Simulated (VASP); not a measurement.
# MoSeO in VASP: settings compared, part 2 of 2

VASP 6.6.1.

### 6 Relaxation of cell and atoms, r2SCAN

The input, POSCAR:

```
MoSeO
1.0
    3.0674340155      0.0000000000      0.0000000000
   -1.5337170078      2.6564757819      0.0000000000
    0.0000000000      0.0000000000     30.1549739584
Mo O Se
1 1 1
Direct
    0.3333333333      0.6666666667      0.3057450453
    0.6666666667      0.3333333333      0.3425828983
    0.6666666667      0.3333333333      0.2470467311
```

The input, INCAR.step1:

```
SYSTEM = MoSeO
PREC     = Accurate       ! precision mode
ENCUT    = 770            ! plane-wave cutoff, eV
ISMEAR   = -1             ! smearing method
SIGMA    = 0.02           ! smearing width, eV
LREAL    = .False.        ! projectors in reciprocal space
LASPH    = .True.         ! aspherical terms in the spheres
NELM     = 120            ! most SCF steps
LDIPOL   = .True.       
IDIPOL   = 3            
DIPOL    = 0.5 0.5 0.298
GGA      = PE             ! functional
ALGO     = Normal         ! electronic algorithm
EDIFF    = 1E-5           ! SCF threshold, eV
LWAVE    = .True.         ! write WAVECAR
LCHARG   = .False.        ! write CHGCAR
GGA_COMPAT= .False.      
IBRION   = 2              ! ionic algorithm
ISIF     = 3              ! what is computed and relaxed
EDIFFG   = -0.005         ! ionic threshold
NELMIN   = 4            
NSW      = 100            ! ionic steps
NELMDL   = -8           
LATTICE_CONSTRAINTS= .TRUE. .TRUE. .FALSE.
```

The input, INCAR.step2:

```
SYSTEM = MoSeO
PREC     = Accurate       ! precision mode
ENCUT    = 770            ! plane-wave cutoff, eV
EDIFF    = 1E-7           ! SCF threshold, eV
ISMEAR   = -1             ! smearing method
SIGMA    = 0.02           ! smearing width, eV
LREAL    = .False.        ! projectors in reciprocal space
LASPH    = .True.         ! aspherical terms in the spheres
NELM     = 120            ! most SCF steps
ALGO     = Normal         ! electronic algorithm
ISIF     = 3              ! what is computed and relaxed
LWAVE    = .False.        ! write WAVECAR
LCHARG   = .False.        ! write CHGCAR
LDIPOL   = .True.       
IDIPOL   = 3            
DIPOL    = 0.5 0.5 0.298
METAGGA  = R2SCAN         ! meta-GGA
LMIXTAU  = .True.       
IBRION   = 2              ! ionic algorithm
NSW      = 80             ! ionic steps
EDIFFG   = -0.005         ! ionic threshold
ISTART   = 1            
GGA_COMPAT= .False.      
NELMIN   = 4            
LATTICE_CONSTRAINTS= .TRUE. .TRUE. .FALSE.
```

The input, KPOINTS:

```
regular mesh
0
Gamma
  12 12 1
  0 0 0
```

Potentials or basis: VASP PAW PBE potentials, release 64 (Mo_sv, O, Se).

Started as:

```sh
$ cat potpaw_PBE.64/Mo_sv/POTCAR potpaw_PBE.64/O/POTCAR potpaw_PBE.64/Se/POTCAR > POTCAR
$ cp INCAR.step1 INCAR
$ mpirun -np 1 vasp_std > vasp.out
$ cp INCAR.step2 INCAR
$ mpirun -np 1 vasp_std > vasp.out
```

OUTCAR:

```text
SYSTEM = MoSeO
   PREC = Accurate
   ENCUT = 770
   EDIFF = 1E-7
   ISMEAR = -1
   LREAL = .False.
   LASPH = .True.
   NELM = 120
   ISIF = 3
   METAGGA = R2SCAN
   IBRION = 2
   NSW = 80
   EDIFFG = -0.005
   ISTART = 1
   NELMIN = 4

 ion  position               nearest neighbor table
   1  0.333  0.667  0.306-   2 2.09   2 2.09   2 2.09   3 2.50   3 2.50   3 2.50
   2  0.667  0.333  0.343-   1 2.09   1 2.09   1 2.09
   3  0.667  0.333  0.247-   1 2.50   1 2.50   1 2.50

  LATTYP: Found a hexagonal cell.
 ALAT       =     3.0674340155
 C/A-ratio  =     9.8306838243

  Lattice vectors:

 A1 = (   3.0674340155,   0.0000000000,   0.0000000000)
 A2 = (  -1.5337170078,   2.6564757819,   0.0000000000)
 A3 = (   0.0000000000,   0.0000000000,  30.1549739584)

Analysis of symmetry for initial positions (statically):
=====================================================================
 Subroutine PRICEL returns:
 Original cell was already a primitive cell.

 Routine SETGRP: Setting up the symmetry group for a
 hexagonal supercell.

 Subroutine GETGRP returns: Found  6 space group operations
 (whereof  6 operations were pure point group operations)
 out of a pool of 24 trial point group operations.

The static configuration has the point symmetry C_3v.

Analysis of symmetry for dynamics (positions and initial velocities):
=====================================================================
 Subroutine PRICEL returns:
 Original cell was already a primitive cell.

 Routine SETGRP: Setting up the symmetry group for a
 hexagonal supercell.

 Subroutine GETGRP returns: Found  6 space group operations
 (whereof  6 operations were pure point group operations)
[... 125 lines left out ...]
   AEXX    =    0.0000 exact exchange contribution
   IVDW    =     0    specifies the selected vdW correction
   LEPSILON=     F    determine dielectric tensor
   LRPA    =     F    only Hartree local field effects (RPA)
 conjugate gradient relaxation of ions
 non-spin polarized calculation
  energy-cutoff  :      770.00
  volume of cell :      245.72
 maximum number of plane-waves:     11958
 NGX is ok and might be reduce to    28
   NGX = 13   NGY = 13   NGZ =137

--------------------------------------- Ionic step        1  -------------------------------------------

 number of electron      26.0000000 magnetization

 Free energy of the ion-electron system (eV)
  ---------------------------------------------------
  ext. energy  EPLUGINS =         0.00000000
  ---------------------------------------------------
  free energy    TOTEN  =       -49.91348900 eV

  energy without entropy =      -49.91348900  energy(sigma->0) =      -49.91348900

------------------------ aborting loop because EDIFF is reached ----------------------------------------

  FORCE on cell =-STRESS in cart. coord.  units (eV):
  Direction    XX          YY          ZZ          XY          YZ          ZX
  --------------------------------------------------------------------------------------
  -------------------------------------------------------------------------------------
  Total       -0.4747451     -0.4747451     -0.7732167      0.0000000     -0.0000000      0.0000000
  in kB       -3.0955012     -3.0955012     -5.0416394      0.0000000     -0.0000000      0.0000000
  external PRESSURE =      -3.7442139 kB  Pullay stress =       0.0000000 kB
[... 246 lines left out ...]
--------------------------------------- Ionic step        8  -------------------------------------------

 number of electron      26.0000000 magnetization

 dipolmoment           0.000000      0.000000      0.106293 electrons x Angstroem

 Free energy of the ion-electron system (eV)
  ---------------------------------------------------
  ext. energy  EPLUGINS =         0.00000000
  ---------------------------------------------------
  free energy    TOTEN  =       -49.91725782 eV

  energy without entropy =      -49.91725782  energy(sigma->0) =      -49.91725782

 E-fermi :  -2.7317     XC(G=0):  -2.4415

 val. band max:       -3.1338524232   @ k =   0.0000   0.0000   0.0000
 cond. band min:      -2.2630440081   @ k =   0.3333   0.3333   0.0000
 fundamental gap:      0.8708084151
 Fermi energy:        -2.7317373717

 k-point     1 :       0.0000    0.0000    0.0000
  band No.  band energies     occupation
      1     -67.0803      2.00000
      2     -40.5353      2.00000
      3     -40.1481      2.00000
      4     -40.1481      2.00000
      5     -23.2349      2.00000
      6     -19.2318      2.00000
[... 359 lines left out ...]
      6     -16.7162      2.00000
[... 9 lines left out ...]
     16       0.0456      0.00000
     17       0.6186      0.00000

------------------------ aborting loop because EDIFF is reached ----------------------------------------

 vacuum level on the upper side and lower side of the slab       (xc-potential included)         1.176        -1.159

  FORCE on cell =-STRESS in cart. coord.  units (eV):
  Direction    XX          YY          ZZ          XY          YZ          ZX
  --------------------------------------------------------------------------------------
  -------------------------------------------------------------------------------------
  Total       -0.0001685     -0.0001685     -0.0210648      0.0000000     -0.0000000      0.0000000
  in kB       -0.0011034     -0.0011034     -0.1379088      0.0000000     -0.0000000      0.0000000
  external PRESSURE =      -0.0467052 kB  Pullay stress =       0.0000000 kB
[... 18 lines left out ...]
  FREE ENERGIE OF THE ION-ELECTRON SYSTEM (eV)
  ---------------------------------------------------
  free  energy   TOTEN  =       -49.9172578218 eV

  energy  without entropy=      -49.9172578218  energy(sigma->0) =      -49.91725782

 reached required accuracy - stopping structural energy minimisation

 vacuum level on the upper side and lower side of the slab         3.535         1.168
```

OUTCAR.step1:

```text
SYSTEM = MoSeO
   PREC = Accurate
   ENCUT = 770
   ISMEAR = -1
   LREAL = .False.
   LASPH = .True.
   NELM = 120
   GGA = PE
   EDIFF = 1E-5
[... 748 lines left out ...]
  Total       -0.0021665     -0.0021665     -0.0117343      0.0000000     -0.0000000     -0.0000000
  in kB       -0.0141047     -0.0141047     -0.0763955      0.0000000     -0.0000000     -0.0000000
  external PRESSURE =      -0.0348683 kB  Pullay stress =       0.0000000 kB
[... 18 lines left out ...]
  FREE ENERGIE OF THE ION-ELECTRON SYSTEM (eV)
  ---------------------------------------------------
  free  energy   TOTEN  =       -22.7842046631 eV

  energy  without entropy=      -22.7842046630  energy(sigma->0) =      -22.78420466

 reached required accuracy - stopping structural energy minimisation

 vacuum level on the upper side and lower side of the slab         3.484         1.159
```

OSZICAR.step1:

```text
N       E                     dE             d eps       ncg     rms          rms(c)
DAV:   1     0.248147074298E+03    0.24815E+03   -0.14870E+04   830   0.158E+03
DAV:   2    -0.238392455607E+01   -0.25053E+03   -0.24813E+03   862   0.302E+02
DAV:   3    -0.256520261065E+02   -0.23268E+02   -0.22918E+02   932   0.927E+01
DAV:   4    -0.259652787638E+02   -0.31325E+00   -0.31196E+00   834   0.120E+01
[... 42 lines left out ...]
       N       E                     dE             d eps       ncg     rms          rms(c)
DAV:   1    -0.227842121337E+02   -0.94148E-05   -0.73487E-04   646   0.266E-01    0.219E-02
DAV:   2    -0.227842062244E+02    0.59093E-05   -0.52011E-05   581   0.596E-02    0.781E-03
DAV:   3    -0.227842048796E+02    0.13448E-05   -0.14780E-05   339   0.226E-02    0.473E-03
DAV:   4    -0.227842046631E+02    0.21648E-06   -0.32533E-06   323   0.142E-02
   5 F= -.22784205E+02 E0= -.22784205E+02  d E =-.241155E-05
```

Run time: 74 min. Hardware: 1 thread of Intel Xeon 6975P-C (Granite Rapids), shared host; peak memory 0.75 GiB.

What came out:

| Quantity | Value |
| --- | --- |
| Free energy | -49.9173 eV |
| Relaxed cell | a = 3.061 Å, b = 3.061 Å, c = 30.155 Å, α = 90.00°, β = 90.00°, γ = 120.00° |
| Space group after relaxing (to 0.1 Å) | P3m1 (No. 156) |
| Energy gained by relaxing | 1.3 meV/atom |
| Ionic steps | 8 |
| Band gap on the k mesh | 0.87 eV (least direct gap 2.09 eV) |

Step by step:
```tsv
step	energy change (eV)	largest force (eV/Å)	pressure (GPa)	volume (Å³)
1	0.0000	0.2975	-0.37	245.72
2	0.0011	0.2029	0.45	241.98
3	-0.0033	0.0695	0.00	243.97
4	-0.0037	0.0284	-0.01	244.53
5	-0.0038	0.0235	-0.01	244.70
6	-0.0038	0.0246	-0.01	244.72
7	-0.0038	0.0290	0.00	244.73
8	-0.0038	0.0004	0.00	244.72
```

Final structure:
```cif
data_structure
_symmetry_space_group_name_H-M 'P 1'
_symmetry_Int_Tables_number 1
_cell_length_a 3.0612
_cell_length_b 3.0612
_cell_length_c 30.1550
_cell_angle_alpha 90.000
_cell_angle_beta 90.000
_cell_angle_gamma 120.000
_cell_volume 244.72
loop_
_atom_site_label
_atom_site_type_symbol
_atom_site_fract_x
_atom_site_fract_y
_atom_site_fract_z
_atom_site_occupancy
Mo1 Mo 0.33333 0.66667 0.30567 1
O1 O 0.66667 0.33333 0.34228 1
Se1 Se 0.66667 0.33333 0.24743 1
```

Levels at points of the mesh, in eV from the valence-band top:
```tsv
k point	band 9	band 10	band 11	band 12	band 13	band 14	band 15	band 16	band 17
(0.00, 0.00, 0.00)	-5.35	-3.88	-1.88	-1.88	0.00	2.20	2.20	3.05	3.05
(0.50, 0.00, 0.00)	-5.14	-4.96	-3.14	-2.01	-1.18	1.50	1.94	3.05	3.95
```

Caveat: the relaxation moved the vacuum too, so the length across it says nothing of the material; the PAW data sets were made with another functional, which shifts forces and pressure a little.

### 7 Summary

| level | potentials or basis | cell | cutoff (eV) | second try | gap on the mesh (eV) | relaxed volume (Å³/atom) |
| --- | --- | --- | --- | --- | --- | --- |
| LDA | VASP PAW LDA potentials, release 64 (Mo_sv, O, Se) | relaxed from a = 3.067, b = 3.067, c = 30.155 Å, angles 90.0, 90.0, 120.0°, 3 atoms, atomic positions A | 800 | crashed | 0.86 | 78.62 |
| PBE | VASP PAW PBE potentials, release 64 (Mo_sv, O, Se) | relaxed from a = 3.254, b = 3.254, c = 18.000 Å, angles 90.0, 90.0, 120.0°, 3 atoms, atomic positions B | 700 | - | 0.79 | 48.96 |
| PBEsol | VASP PAW PBE potentials, release 64 (Mo_sv, O, Se) | relaxed from a = 3.067, b = 3.067, c = 30.155 Å, angles 90.0, 90.0, 120.0°, 3 atoms, atomic positions A | 700 | - | 0.88 | 79.95 |
| LDA | VASP PAW LDA potentials, release 64 (Mo_sv, O, Se) | relaxed from a = 3.067, b = 3.067, c = 30.155 Å, angles 90.0, 90.0, 120.0°, 3 atoms, atomic positions A | 700 | - | 0.87 | 79.07 |
| r2SCAN | VASP PAW PBE potentials, release 64 (Mo_sv, O, Se) | relaxed from a = 3.067, b = 3.067, c = 30.155 Å, angles 90.0, 90.0, 120.0°, 3 atoms, atomic positions A | 770 | - | 0.87 | 81.57 |

Alike in all rows: task relaxation of cell and atoms; no spin polarisation; k mesh 12 × 12 × 1; smearing fermi-dirac 0.02 eV.

Caveats: the relaxation moved the vacuum too, so the length across it says nothing of the material; the PAW data sets were made with another functional, which shifts forces and pressure a little (at least some runs).

Total energies depend on the potentials used, so only differences within one code and one set of settings carry meaning.
